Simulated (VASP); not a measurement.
# MnS (Browneite) (F-43m) in VASP: further runs

Runs on MnS (Browneite). Level: PBE. Tasks: single point.

Everything below comes from runs of VASP 6.6.1. Logs are shortened: lines on timing, memory, paths and dates and some standing lists are left out, and cuts for length are marked.

## Step 1: The cell of the first run

The structure is cubic, space group F-43m (No. 216). Conventional cell: a = 4.910 Å, b = 4.910 Å, c = 4.910 Å, α = 90.00°, β = 90.00°, γ = 90.00°. Within 2.8 Å of Mn (site symmetry -43m) lie 4 S at 2.13 Å. Within 2.8 Å of S (site symmetry -43m) lie 4 Mn at 2.13 Å.

## Step 2: Single point, PBE (volume scaled by 0.960)

INCAR reads:

```
  ALGO = Normal
  EDIFF = 1E-6
  ENCUT = 520
  GGA = PE
  ISIF = 2
  ISMEAR = 0
  LASPH = True
  LCHARG = False
  LREAL = False
  LWAVE = False
  NBANDS = 16
  NELM = 60
  PREC = Accurate
  SIGMA = 0.05
```

KPOINTS reads:

```
k-points
0
Gamma
  10 10 10
```

POSCAR reads:

```
MnS
1.0
    0.0000000000      2.4551172414      2.4551172414
    2.4551172414      0.0000000000      2.4551172414
    2.4551172414      2.4551172414      0.0000000000
Mn S
1 1
Direct
    0.0000000000      0.0000000000      0.0000000000
    0.2500000000      0.2500000000      0.2500000000
```

Potentials or basis: VASP PAW PBE potentials, release 64 (Mn_pv, S).

The run is started by

```
cat potpaw_PBE.64/Mn_pv/POTCAR potpaw_PBE.64/S/POTCAR > POTCAR
mpirun -np 1 vasp_std > vasp.out
```

OUTCAR:

```text
EDIFF = 1E-6
   ENCUT = 520
   GGA = PE
   ISIF = 2
   ISMEAR = 0
   LASPH = True
   LREAL = False
   NELM = 60
   PREC = Accurate

 ion  position               nearest neighbor table
   1  0.000  0.000  0.000-   2 2.13   2 2.13   2 2.13   2 2.13
   2  0.250  0.250  0.250-   1 2.13   1 2.13   1 2.13   1 2.13

  LATTYP: Found a face centered cubic cell.
 ALAT       =     4.9102344828

  Lattice vectors:

 A1 = (   0.0000000000,   2.4551172414,   2.4551172414)
 A2 = (   2.4551172414,   0.0000000000,   2.4551172414)
 A3 = (   2.4551172414,   2.4551172414,   0.0000000000)

Analysis of symmetry for initial positions (statically):
=====================================================================
 Subroutine PRICEL returns:
 Original cell was already a primitive cell.

 Routine SETGRP: Setting up the symmetry group for a
 face centered cubic supercell.

 Subroutine GETGRP returns: Found 24 space group operations
 (whereof 24 operations were pure point group operations)
 out of a pool of 48 trial point group operations.

The static configuration has the point symmetry T_d .

Analysis of symmetry for dynamics (positions and initial velocities):
=====================================================================
 Subroutine PRICEL returns:
 Original cell was already a primitive cell.

 Routine SETGRP: Setting up the symmetry group for a
 face centered cubic supercell.

 Subroutine GETGRP returns: Found 24 space group operations
 (whereof 24 operations were pure point group operations)
 out of a pool of 48 trial point group operations.

The dynamic configuration has the point symmetry T_d .

 Subroutine INISYM returns: Found 24 space group operations
 (whereof 24 operations are pure point group operations),
 and found     1 'primitive' translations

----------------------------------------------------------------------------------------

                                     Primitive cell

  volume of cell :      29.5969

  direct lattice vectors                    reciprocal lattice vectors
     0.000000000  2.455117241  2.455117241    -0.203656262  0.203656262  0.203656262
     2.455117241  0.000000000  2.455117241     0.203656262 -0.203656262  0.203656262
     2.455117241  2.455117241  0.000000000     0.203656262  0.203656262 -0.203656262

  length of vectors
[... 80 lines left out ...]
   ENCUT  =  520.0 eV  38.22 Ry    6.18 a.u.   6.46  6.46  6.46*2*pi/ulx,y,z
   NELM   =     60;   NELMIN=  2; NELMDL= -5     # of ELM steps
   EDIFF  = 0.1E-05   stopping-criterion for ELM
   LREAL  =      F    real-space projection
   EDIFFG = 0.1E-04   stopping-criterion for IOM
   NSW    =      0    number of steps for IOM
   IBRION =     -1    ionic relax: 0-MD 1-quasi-New 2-CG
   NFREE  =      0    steps in history (QN), initial steepest desc. (CG)
   ISIF   =      2    stress and relaxation
   ISYM   =      2    0-nonsym 1-usesym 2-fastsym
   POTIM  = 0.5000    time-step for ionic-motion
   TEBEG  =    0.0;   TEEND  =   0.0 temperature during run
   PSTRESS=    0.0 pullay stress
   NELECT =      19.0000    total number of electrons
   NUPDOWN=      -1.0000    fix difference up-down
   EMIN   =  10.00;   EMAX   =-10.00  energy-range for DOS
   EFERMI =   0.00;   METHOD = LEGACY
   ISMEAR =     0;   SIGMA  =   0.05  broadening in eV -4-tet -1-fermi 0-gaus
   EFERMI_NEDOS =   21; number of points for ismear=-14 and -15
   IALGO  =     38    algorithm
   IMIX   =      4    mixing-type and parameters
     AMIX     =   0.40;   BMIX     =  1.00
     AMIX_MAG =   1.60;   BMIX_MAG =  1.00
  volume/ion in A,a.u.               =      14.80        99.86
  Fermi-wavevector in a.u.,A,eV,Ry     =   1.412246  2.668759 27.136001  1.994440
  Thomas-Fermi vector in A             =   2.534015
   LORBIT       =      0    0 simple, 1 ext, 2 COOP (PROOUT), +10 PAW based schemes
   GGA     = PE    functional components
   LHFCALC =     F    Hartree Fock is set to
   AEXX    =    0.0000 exact exchange contribution
   IVDW    =     0    specifies the selected vdW correction
   LEPSILON=     F    determine dielectric tensor
   LRPA    =     F    only Hartree local field effects (RPA)
 non-spin polarized calculation
 Gauss-broadening in eV      SIGMA  =   0.05
  energy-cutoff  :      520.00
  volume of cell :       29.60
 maximum number of plane-waves:       821
 NGX is ok and might be reduce to    28
   NGX = 13   NGY = 13   NGZ = 13

 number of electron      18.9999991 magnetization

 Free energy of the ion-electron system (eV)
  ---------------------------------------------------
  ext. energy  EPLUGINS =         0.00000000
  ---------------------------------------------------
  free energy    TOTEN  =       -13.65353670 eV

  energy without entropy =      -13.64916501  energy(sigma->0) =      -13.65135085

 E-fermi :   7.6566     XC(G=0): -11.3538

 val. band max:        7.6504469250   @ k =  -0.4000   0.4000   0.2000
 cond. band min:       7.6599887506   @ k =   0.5000   0.3000   0.1000
 fundamental gap:      0.0095418256
 Fermi energy:         7.6565583106

 k-point     1 :       0.0000    0.0000    0.0000
  band No.  band energies     occupation
      1     -39.9992      2.00000
      2     -39.9992      2.00000
      3     -39.9992      2.00000
      4      -7.7319      2.00000
      5       2.9149      2.00000
      6       2.9149      2.00000
[... 433 lines left out ...]
      3     -40.0075      2.00000
      4      -6.3568      2.00000
      5       1.2608      2.00000
      6       3.2693      2.00000
[... 8 lines left out ...]
     15      18.8405      0.00000
     16      19.3345      0.00000

 [... further k-points ...]

------------------------ aborting loop because EDIFF is reached ----------------------------------------

  FORCE on cell =-STRESS in cart. coord.  units (eV):
  Direction    XX          YY          ZZ          XY          YZ          ZX
  --------------------------------------------------------------------------------------
  -------------------------------------------------------------------------------------
  Total        1.1590948      1.1590948      1.1590948     -0.0000000      0.0000000      0.0000000
  in kB       62.7455349     62.7455349     62.7455349     -0.0000000      0.0000000      0.0000000
  external PRESSURE =      62.7455349 kB  Pullay stress =       0.0000000 kB

 VOLUME and BASIS-vectors are now :
 -----------------------------------------------------------------------------
  energy-cutoff  :      520.00
  volume of cell :       29.60
      direct lattice vectors                 reciprocal lattice vectors
     0.000000000  2.455117241  2.455117241    -0.203656262  0.203656262  0.203656262
     2.455117241  0.000000000  2.455117241     0.203656262 -0.203656262  0.203656262
     2.455117241  2.455117241  0.000000000     0.203656262  0.203656262 -0.203656262

 POSITION                                       TOTAL-FORCE (eV/Angst)
 -----------------------------------------------------------------------------------
      0.00000      0.00000      0.00000        -0.000000     -0.000000     -0.000000
      1.22756      1.22756      1.22756         0.000000      0.000000      0.000000
 -----------------------------------------------------------------------------------
    total drift:                                0.000001      0.000001      0.000001

  FREE ENERGIE OF THE ION-ELECTRON SYSTEM (eV)
  ---------------------------------------------------
  free  energy   TOTEN  =       -13.6535366998 eV

  energy  without entropy=      -13.6491650076  energy(sigma->0) =      -13.65135085
```

OSZICAR:

```text
N       E                     dE             d eps       ncg     rms          rms(c)
DAV:   1     0.151068240750E+03    0.15107E+03   -0.10714E+04  1512   0.127E+03
DAV:   2    -0.872397015921E+01   -0.15979E+03   -0.15390E+03  1680   0.348E+02
DAV:   3    -0.151084103122E+02   -0.63844E+01   -0.63406E+01  1872   0.754E+01
DAV:   4    -0.151827253244E+02   -0.74315E-01   -0.74308E-01  1720   0.848E+00
DAV:   5    -0.151841469927E+02   -0.14217E-02   -0.14217E-02  1832   0.119E+00    0.164E+01
DAV:   6    -0.154408677213E+02   -0.25672E+00   -0.20023E+01  1512   0.551E+01    0.127E+01
DAV:   7    -0.136768582523E+02    0.17640E+01   -0.75147E+00  1504   0.369E+01    0.538E+00
DAV:   8    -0.136528294575E+02    0.24029E-01   -0.21651E-01  1536   0.512E+00    0.680E-01
DAV:   9    -0.136534328790E+02   -0.60342E-03   -0.17548E-02  1752   0.128E+00    0.232E-01
DAV:  10    -0.136535086679E+02   -0.75789E-04   -0.45727E-04  1696   0.186E-01    0.162E-01
DAV:  11    -0.136535396711E+02   -0.31003E-04   -0.11720E-04  1680   0.987E-02    0.434E-02
DAV:  12    -0.136535373496E+02    0.23215E-05   -0.35245E-05  1744   0.765E-02    0.236E-02
DAV:  13    -0.136535366998E+02    0.64979E-06   -0.64144E-06  1656   0.282E-02
   1 F= -.13653537E+02 E0= -.13651351E+02  d E =-.437169E-02
```

stdout:

```text
POSCAR found type information on POSCAR MnS
 POSCAR found :  2 types and       2 ions
 scaLAPACK will be used
 LDA part: xc-table for (Slater+PW92), standard interpolation
 POSCAR, INCAR and KPOINTS ok, starting setup
 FFT: planning ... GRIDC
 FFT: planning ... GRID_SOFT
 FFT: planning ... GRID
 WAVECAR not read
 entering main loop
```

Run time: 65 s. Hardware: 1 thread of AMD EPYC 7R13, shared host; peak memory 0.13 GiB.

Results:

| Item | Value |
| --- | --- |
| Free energy | -13.6535 eV |
| Pressure | 6.3 GPa |

Caveat: the cell differs from its parent crystal (volume scaled by 0.960); the run has no spin polarisation; semilocal functionals often make such compounds metallic where correlation or magnetic order opens a gap, which also shifts bond lengths. Spin polarisation is off, so any magnetic state and its effect on volume and gap are missing.

## Step 3: Single point, PBE (volume scaled by 0.980)

INCAR reads:

```
  PREC = Accurate
  ENCUT = 520
  EDIFF = 1E-6
  ISMEAR = 0
  SIGMA = 0.05
  LREAL = False
  LASPH = True
  NELM = 80
  ALGO = Normal
  ISIF = 2
  LWAVE = False
  LCHARG = False
  GGA = PE
  NBANDS = 16
```

KPOINTS reads:

```
regular mesh
0
Gamma
  10 10 10
```

POSCAR reads:

```
MnS
1.0
    0.0000000000      2.4720496195      2.4720496195
    2.4720496195      0.0000000000      2.4720496195
    2.4720496195      2.4720496195      0.0000000000
Mn S
1 1
Direct
    0.0000000000      0.0000000000      0.0000000000
    0.2500000000      0.2500000000      0.2500000000
```

Potentials or basis: VASP PAW PBE potentials, release 64 (Mn_pv, S).

The run is started by

```
cat potpaw_PBE.64/Mn_pv/POTCAR potpaw_PBE.64/S/POTCAR > POTCAR
mpirun -np 1 vasp_std > vasp.out
```

Run time: 59 s. Hardware: 1 thread of AMD EPYC 7R13, shared host; peak memory 0.13 GiB.

Results (log left out):

| Property | Result |
| --- | --- |
| Free energy | -13.6717 eV |
| Pressure | 3.1 GPa |

Levels at points of the mesh, in eV from the Fermi level:
```csv
k point,band 5,band 6,band 7,band 8,band 9,band 10,band 11,band 12,band 13,band 14
"(0.00, 0.00, 0.00)",-4.67,-4.67,-4.67,-0.72,-0.72,3.75,3.75,3.75,3.84,7.97
"(0.50, 0.00, 0.00)",-6.61,-4.38,-4.38,-0.46,-0.46,-0.26,1.98,1.98,5.55,8.68
"(0.50, 0.50, 0.00)",-6.68,-4.02,-4.02,-1.67,-0.14,-0.05,0.31,0.31,5.59,6.87
```

Caveat: the cell differs from its parent crystal (volume scaled by 0.980); the run has no spin polarisation; semilocal functionals often make such compounds metallic where correlation or magnetic order opens a gap, which also shifts bond lengths.

## Step 4: Single point, PBE

This run uses another cell than the first one, of 15.42 Å³/atom, 1.042 times its volume.

INCAR reads:

```
SYSTEM = MnS
  PREC = Accurate
  ENCUT = 520
  EDIFF = 1E-6
  ISMEAR = 0
  SIGMA = 0.05
  LREAL = .FALSE.
  LASPH = .TRUE.
  NELM = 100
  ALGO = Normal
  ISIF = 2
  LWAVE = .FALSE.
  LCHARG = .TRUE.
  GGA = PE
  LELF = .TRUE.
  LVHAR = .TRUE.
  NBANDS = 16
```

KPOINTS reads:

```
Automatic mesh
0
G
  10 10 10
  0 0 0
```

POSCAR reads:

```
MnS
1.0
    0.0000000000      2.4887531642      2.4887531642
    2.4887531642      0.0000000000      2.4887531642
    2.4887531642      2.4887531642      0.0000000000
Mn S
1 1
Direct
    0.0000000000      0.0000000000      0.0000000000
    0.2500000000      0.2500000000      0.2500000000
```

The run is started by

```
cat potpaw_PBE.64/Mn_pv/POTCAR potpaw_PBE.64/S/POTCAR > POTCAR
mpirun -np 1 vasp_std > vasp.out
```

Wall time 65 s (1 thread of AMD EPYC 7R13, shared host); peak memory 0.14 GiB.

The run converged. Its results:

```
Free energy : -13.6782 eV
Pressure    : 0.2 GPa
```

Levels at points of the mesh, in eV from the Fermi level:
```tsv
k point	band 5	band 6	band 7	band 8	band 9	band 10	band 11	band 12	band 13	band 14
(0.00, 0.00, 0.00)	-4.60	-4.60	-4.60	-0.69	-0.69	3.63	3.63	3.63	3.72	7.90
(0.50, 0.00, 0.00)	-6.52	-4.32	-4.32	-0.45	-0.45	-0.25	1.92	1.92	5.47	8.60
(0.50, 0.50, 0.00)	-6.58	-3.99	-3.99	-1.60	-0.14	-0.05	0.31	0.31	5.49	6.80
```

Caveat: the run has no spin polarisation; semilocal functionals often make such compounds metallic where correlation or magnetic order opens a gap, which also shifts bond lengths.

## Step 5: Single point, PBE (volume scaled by 1.020)

INCAR reads:

```
SYSTEM = MnS
PREC = Accurate ; ENCUT = 520
EDIFF = 1E-7 ; ISMEAR = 0
SIGMA = 0.05 ; LREAL = .False.
LASPH = .True. ; NELM = 80
ALGO = Normal ; ISIF = 2
LWAVE = .False. ; LCHARG = .True.
GGA = PE ; LELF = .True.
LVHAR = .True. ; NBANDS = 16
```

KPOINTS reads:

```
regular mesh
0
Gamma
  10 10 10
  0 0 0
```

POSCAR reads:

```
MnS
1.0
    0.0000000000      2.5052354536      2.5052354536
    2.5052354536      0.0000000000      2.5052354536
    2.5052354536      2.5052354536      0.0000000000
Mn S
1 1
Direct
    0.0000000000      0.0000000000      0.0000000000
    0.2500000000      0.2500000000      0.2500000000
```

The run is started by

```
cat potpaw_PBE.64/Mn_pv/POTCAR potpaw_PBE.64/S/POTCAR > POTCAR
mpirun -np 1 vasp_std > vasp.out
```

Wall time 79 s (1 thread of AMD EPYC 7R13, shared host); peak memory 0.14 GiB.

The run converged. Its results:

| Item | Value |
| --- | --- |
| Free energy | -13.6744 eV |
| Pressure | -2.3 GPa |

Levels at points of the mesh, in eV from the Fermi level:
| k point | band 7 | band 8 | band 9 | band 10 | band 11 | band 12 |
| --- | --- | --- | --- | --- | --- | --- |
| (0.00, 0.00, 0.00) | -4.53 | -0.67 | -0.67 | 3.52 | 3.52 | 3.52 |
| (0.50, 0.00, 0.00) | -4.26 | -0.43 | -0.43 | -0.25 | 1.87 | 1.87 |
| (0.50, 0.50, 0.00) | -3.95 | -1.53 | -0.15 | -0.05 | 0.31 | 0.31 |

Caveat: the cell differs from its parent crystal (volume scaled by 1.020); the run has no spin polarisation; semilocal functionals often make such compounds metallic where correlation or magnetic order opens a gap, which also shifts bond lengths.

(Continued in part 2 of 2.)
